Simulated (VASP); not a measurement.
# HoF2 (I4/mcm) in VASP: a series of runs

The runs below take HoF2 through single point, relaxation of cell and atoms, with PBE.

Program: VASP 6.6.1. These are calculated values, not measurements. Logs are shortened: lines on timing, memory, paths and dates and some standing lists are left out, and cuts for length are marked.

### Step 1. The cell of the first run

It takes space group I4/mcm (No. 140, tetragonal). Conventional cell: a = 6.784 Å, b = 6.784 Å, c = 5.548 Å, α = 90.00°, β = 90.00°, γ = 90.00°. Ho (site symmetry 422) has 2 Ho at 2.77 Å and 8 F at 2.89 Å within 3.7 Å. F (site symmetry m2m) has 4 Ho at 2.89 Å and 11 F at 3.19 to 3.58 Å within 3.8 Å.

The cell was generated, and may not be a known phase.

### Step 2. Single point, PBE

File INCAR:

```
PREC = Accurate
ENCUT = 600
EDIFF = 1E-6
ISMEAR = 0
SIGMA = 0.1
LREAL = F
LASPH = T
NELM = 200
ALGO = Normal
ISIF = 2
LWAVE = F
LCHARG = F
GGA = PE
NBANDS = 32
GGA_COMPAT = F
LMAXMIX = 6
```

File KPOINTS:

```
regular mesh
0
Gamma
  4 4 4
```

File POSCAR:

```
HoF2
1.0
   -3.3921861100      3.3921861100      2.7741174900
    3.3921861100     -3.3921861100      2.7741174900
    3.3921861100      3.3921861100     -2.7741174900
Ho F
2 4
Direct
    0.2500000000      0.2500000000      0.0000000000
    0.7500000000      0.7500000000      0.0000000000
    0.6661942000      0.8338058000      0.5000000000
    0.3338058000      0.1661942000      0.5000000000
    0.1661942000      0.6661942000      0.8323884000
    0.8338058000      0.3338058000      0.1676116000
```

Potentials or basis: VASP PAW PBE potentials, release 64 (Ho_3, F), 4f in core.

Command:

```console
> cat potpaw_PBE.64/Ho_3/POTCAR potpaw_PBE.64/F/POTCAR > POTCAR
> mpirun -np 1 vasp_std > vasp.out
```

OUTCAR:

```text
PREC = Accurate
   ENCUT = 600
   EDIFF = 1E-6
   ISMEAR = 0
   LREAL = F
   LASPH = T
   NELM = 200
   ISIF = 2
   GGA = PE

 ion  position               nearest neighbor table
   1  0.250  0.250  0.000-   2 2.77   2 2.77
   2  0.750  0.750  0.000-   1 2.77   1 2.77
   3  0.666  0.834  0.500-
   4  0.334  0.166  0.500-
   5  0.166  0.666  0.832-
   6  0.834  0.334  0.168-

  LATTYP: Found a body centered tetragonal cell.
 ALAT       =     6.7843722200
 C/A-ratio  =     0.8177963708

  Lattice vectors:

 A1 = (  -3.3921861100,   3.3921861100,   2.7741174900)
 A2 = (   3.3921861100,  -3.3921861100,   2.7741174900)
 A3 = (   3.3921861100,   3.3921861100,  -2.7741174900)

Analysis of symmetry for initial positions (statically):
=====================================================================
 Subroutine PRICEL returns:
 Original cell was already a primitive cell.

 Routine SETGRP: Setting up the symmetry group for a
 body centered tetragonal supercell.

 Subroutine GETGRP returns: Found 16 space group operations
 (whereof  8 operations were pure point group operations)
 out of a pool of 16 trial point group operations.

The static configuration has the point symmetry C_4h.
 The point group associated with its full space group is D_4h.

Analysis of symmetry for dynamics (positions and initial velocities):
=====================================================================
 Subroutine PRICEL returns:
 Original cell was already a primitive cell.

 Routine SETGRP: Setting up the symmetry group for a
 body centered tetragonal supercell.

 Subroutine GETGRP returns: Found 16 space group operations
 (whereof  8 operations were pure point group operations)
 out of a pool of 16 trial point group operations.

The dynamic configuration has the point symmetry C_4h.
 The point group associated with its full space group is D_4h.

 Subroutine INISYM returns: Found 16 space group operations
 (whereof  8 operations are pure point group operations),
 and found     1 'primitive' translations

----------------------------------------------------------------------------------------

                                     Primitive cell

[... 83 lines left out ...]
   LASPH  =      T    aspherical Exc in radial PAW
   ENCUT  =  600.0 eV  44.10 Ry    6.64 a.u.  11.07 11.07 11.07*2*pi/ulx,y,z
   NELM   =    200;   NELMIN=  2; NELMDL= -5     # of ELM steps
   EDIFF  = 0.1E-05   stopping-criterion for ELM
   LREAL  =      F    real-space projection
   EDIFFG = 0.1E-04   stopping-criterion for IOM
   NSW    =      0    number of steps for IOM
   IBRION =     -1    ionic relax: 0-MD 1-quasi-New 2-CG
   NFREE  =      0    steps in history (QN), initial steepest desc. (CG)
   ISIF   =      2    stress and relaxation
   ISYM   =      2    0-nonsym 1-usesym 2-fastsym
   POTIM  = 0.5000    time-step for ionic-motion
   TEBEG  =    0.0;   TEEND  =   0.0 temperature during run
   PSTRESS=    0.0 pullay stress
   NELECT =      46.0000    total number of electrons
   NUPDOWN=      -1.0000    fix difference up-down
   EMIN   =  10.00;   EMAX   =-10.00  energy-range for DOS
   EFERMI =   0.00;   METHOD = LEGACY
   ISMEAR =     0;   SIGMA  =   0.10  broadening in eV -4-tet -1-fermi 0-gaus
   EFERMI_NEDOS =   21; number of points for ismear=-14 and -15
   IALGO  =     38    algorithm
   IMIX   =      4    mixing-type and parameters
     AMIX     =   0.40;   BMIX     =  1.00
     AMIX_MAG =   1.60;   BMIX_MAG =  1.00
  volume/ion in A,a.u.               =      21.28       143.61
  Fermi-wavevector in a.u.,A,eV,Ry     =   1.164875  2.201295 18.462209  1.356934
  Thomas-Fermi vector in A             =   2.301408
   LORBIT       =      0    0 simple, 1 ext, 2 COOP (PROOUT), +10 PAW based schemes
   GGA     = PE    functional components
   LHFCALC =     F    Hartree Fock is set to
   AEXX    =    0.0000 exact exchange contribution
   IVDW    =     0    specifies the selected vdW correction
   LEPSILON=     F    determine dielectric tensor
   LRPA    =     F    only Hartree local field effects (RPA)
 non-spin polarized calculation
 Gauss-broadening in eV      SIGMA  =   0.10
  energy-cutoff  :      600.00
  volume of cell :      127.69
 maximum number of plane-waves:      4312
 NGX is ok and might be reduce to    48

 number of electron      46.0000010 magnetization

 Free energy of the ion-electron system (eV)
  ---------------------------------------------------
  ext. energy  EPLUGINS =         0.00000000
  ---------------------------------------------------
  free energy    TOTEN  =       -30.17102752 eV

  energy without entropy =      -30.16001270  energy(sigma->0) =      -30.16552011

 E-fermi :   1.3005     XC(G=0):  -8.3355

 val. band max:        1.2758013383   @ k =  -0.2500   0.2500   0.2500
 cond. band min:       1.3366836339   @ k =  -0.2500   0.2500   0.2500
 fundamental gap:      0.0608822956
 Fermi energy:         1.3004649053

 k-point     1 :       0.0000    0.0000    0.0000
  band No.  band energies     occupation
      1     -25.6105      2.00000
      2     -24.6871      2.00000
      3     -24.6871      2.00000
      4     -24.3825      2.00000
      5     -24.3825      2.00000
      6     -23.2748      2.00000
[... 444 lines left out ...]
     31       5.1721      0.00000
     32       6.1575      0.00000

------------------------ aborting loop because EDIFF is reached ----------------------------------------

  FORCE on cell =-STRESS in cart. coord.  units (eV):
  Direction    XX          YY          ZZ          XY          YZ          ZX
  --------------------------------------------------------------------------------------
  -------------------------------------------------------------------------------------
  Total      -17.4331525    -17.4331525      7.0142709      0.0000000      0.0000000      0.0000000
  in kB     -218.7471110   -218.7471110     88.0134268      0.0000000      0.0000000      0.0000000
  external PRESSURE =    -116.4935984 kB  Pullay stress =       0.0000000 kB

 VOLUME and BASIS-vectors are now :
 -----------------------------------------------------------------------------
  energy-cutoff  :      600.00
  volume of cell :      127.69
      direct lattice vectors                 reciprocal lattice vectors
    -3.392186110  3.392186110  2.774117490     0.000000000  0.147397573  0.180237500
     3.392186110 -3.392186110  2.774117490     0.147397573  0.000000000  0.180237500
     3.392186110  3.392186110 -2.774117490     0.147397573  0.147397573  0.000000000

 POSITION                                       TOTAL-FORCE (eV/Angst)
 -----------------------------------------------------------------------------------
      0.00000      0.00000      1.38706         0.000000     -0.000000     -0.000000
      0.00000      0.00000      4.16118         0.000000     -0.000000     -0.000000
      2.26466      1.12752      2.77412        -0.828419      0.828419      0.000000
      1.12752      2.26466      0.00000         0.828419     -0.828419      0.000000
      4.51971      1.12752      0.00000         0.828419      0.828419     -0.000000
     -1.12752      2.26466      2.77412        -0.828419     -0.828419      0.000000
 -----------------------------------------------------------------------------------
    total drift:                                0.000000      0.000000     -0.000000

  FREE ENERGIE OF THE ION-ELECTRON SYSTEM (eV)
  ---------------------------------------------------
  free  energy   TOTEN  =       -30.1710275231 eV

  energy  without entropy=      -30.1600127022  energy(sigma->0) =      -30.16552011
```

stdout:

```text
POSCAR found type information on POSCAR HoF
 POSCAR found :  2 types and       6 ions
 scaLAPACK will be used
 LDA part: xc-table for (Slater+PW92), standard interpolation
 POSCAR, INCAR and KPOINTS ok, starting setup
 FFT: planning ... GRIDC
 FFT: planning ... GRID_SOFT
 FFT: planning ... GRID
 WAVECAR not read
 entering main loop
```

It took 42 s on 1 thread of Intel Xeon 6975P-C (Granite Rapids), shared host; peak memory 0.34 GiB.

Results:

```yaml
Free_energy: -30.1710 eV
Pressure: -11.6 GPa
Largest_force: 1.172 eV/Å
Band_gap_on_the_k_mesh: zero (bands 23 and 24 overlap by 1.79 eV)
```

Forces in eV/Å, atoms in the order of the input:
```
Ho   0.000  0.000  0.000
Ho   0.000  0.000  0.000
F   -0.828  0.828  0.000
F    0.828 -0.828  0.000
F    0.828  0.828  0.000
F   -0.828 -0.828  0.000
```

Stress tensor (GPa, compression positive):
```
-21.87   0.00   0.00
  0.00 -21.87   0.00
  0.00   0.00   8.80
```

Caveat: the k points lie up to 0.37 Å⁻¹ apart, too coarse for converged energies and pressures of a metal; spin-orbit coupling is left out, which moves the levels of the heavy elements; the 4f electrons are frozen in the core, so they carry no moment and show no levels; the run has no spin polarisation; forces of over 1 eV/Å act on the atoms, so gaps and moduli don't describe the material at rest.

### Step 3. Relaxation of cell and atoms, PBE

File INCAR:

```
ALGO = Normal ; EDIFF = 1E-7
EDIFFG = -0.04 ; ENCUT = 600
GGA = PE ; GGA_COMPAT = F
IBRION = 2 ; ISIF = 3
ISMEAR = 0 ; LASPH = T
LCHARG = F ; LMAXMIX = 6
LREAL = F ; LWAVE = F
NELM = 200 ; NELMIN = 4
NSW = 90 ; PREC = Accurate
SIGMA = 0.1
```

File KPOINTS:

```
k-points
0
Gamma
  4 4 4
```

POSCAR is that of step 2.

Potentials or basis: VASP PAW PBE potentials, release 64 (Ho_3, F), 4f in core.

Command:

```console
> cat potpaw_PBE.64/Ho_3/POTCAR potpaw_PBE.64/F/POTCAR > POTCAR
> mpirun -np 1 vasp_std > vasp.out
```

Run time: 11 min. Hardware: 1 thread of Intel Xeon 6975P-C (Granite Rapids), shared host; peak memory 0.41 GiB.

It converged, with:

```
Free energy                           : -35.4395 eV
Relaxed volume                        : 13.86 Å³/atom
Relaxed cell                          : a = 4.793 Å, b = 4.793 Å, c = 4.793 Å, α = 114.32°, β = 114.32°, γ = 100.16°
Space group after relaxing (to 0.1 Å) : P4/mmm (No. 123)
Energy gained by relaxing             : 878.1 meV/atom
Ionic steps                           : 19
Pressure after relaxing               : -0.2 GPa
Largest force after relaxing          : 0.005 eV/Å
Band gap on the k mesh                : zero (bands 23 and 24 overlap by 2.26 eV)
```

Forces in eV/Å, atoms in the order of the input:
```
Ho   0.000  0.000  0.000
Ho   0.000  0.000  0.000
F    0.004 -0.004  0.000
F   -0.004  0.004  0.000
F   -0.004 -0.004  0.000
F    0.004  0.004  0.000
```

Stress tensor (GPa, compression positive):
```
-0.27  0.00  0.00
 0.00 -0.27  0.00
 0.00  0.00 -0.01
```

The path:
| step | energy change (eV) | largest force (eV/Å) | pressure (GPa) | volume (Å³) |
| --- | --- | --- | --- | --- |
| 1 | 0.0000 | 1.1712 | -11.65 | 127.69 |
| 2 | -4.0940 | 0.8084 | -9.52 | 99.71 |
| 3 | -4.7570 | 0.5873 | -4.69 | 88.66 |
| 4 | -4.7791 | 0.5432 | -3.26 | 86.49 |
| 5 | -4.8829 | 0.3663 | 2.52 | 81.79 |
| 6 | -4.8848 | 0.3834 | 1.76 | 82.29 |
| 7 | -4.9330 | 0.3283 | 1.42 | 83.35 |
| 8 | -5.0126 | 0.2311 | -0.01 | 86.12 |
| 9 | -5.0078 | 0.1745 | -2.91 | 91.77 |
| 10 | -5.0363 | 0.1864 | -1.38 | 88.72 |
| 11 | -5.0764 | 0.1446 | -0.92 | 88.18 |
| 12 | -5.1182 | 0.1220 | -1.12 | 87.21 |
| 13 | -5.2050 | 0.1115 | -0.61 | 85.24 |
| 14 | -5.2349 | 0.0905 | 1.59 | 81.11 |
| 15 | -5.2673 | 0.0028 | 0.05 | 83.08 |
| 16 | -5.2680 | 0.0124 | 0.29 | 82.77 |
| 17 | -5.2680 | 0.0062 | 0.18 | 82.90 |
| 18 | -5.2674 | 0.0038 | -0.78 | 83.53 |
| 19 | -5.2685 | 0.0053 | -0.19 | 83.13 |

Final structure:
```
Ho F
1.0
    -2.59935    2.59935    3.07601
     2.59935   -2.59935    3.07601
     2.59935    2.59935   -3.07601
Ho F
2 4
Direct
  0.25000 0.25000 0.00000
  0.75000 0.75000 0.00000
  0.75094 0.74906 0.50000
  0.24906 0.25094 0.50000
  0.25094 0.75094 0.00187
  0.74906 0.24906 0.99813
```

Levels at points of the mesh, in eV from the Fermi level:
```
           k point  band 21  band 22  band 23  band 24  band 25  band 26
(0.00, 0.00, 0.00)    -7.42    -6.77    -2.70    -1.30    -0.77     0.56
(0.50, 0.00, 0.00)    -7.22    -7.22     0.36     0.36     1.34     1.34
(0.50, 0.50, 0.00)    -8.25    -7.97    -0.88     0.89     1.36     1.85
(0.50, 0.50, 0.50)    -7.38    -6.84     0.53     0.65     1.28     2.94
```

Caveat: the k points lie up to 0.40 Å⁻¹ apart in the final cell, too coarse for converged energies and pressures of a metal; the volume moved by over 15 % at a fixed basis, so the end points are rough; spin-orbit coupling is left out, which moves the levels of the heavy elements; the 4f electrons are frozen in the core, so they carry no moment and show no levels; the run has no spin polarisation. Spin polarisation is off, so any magnetic state and its effect on volume and gap are missing.

The gap in the log of VASP goes by the Fermi energy; the results here count the filled bands.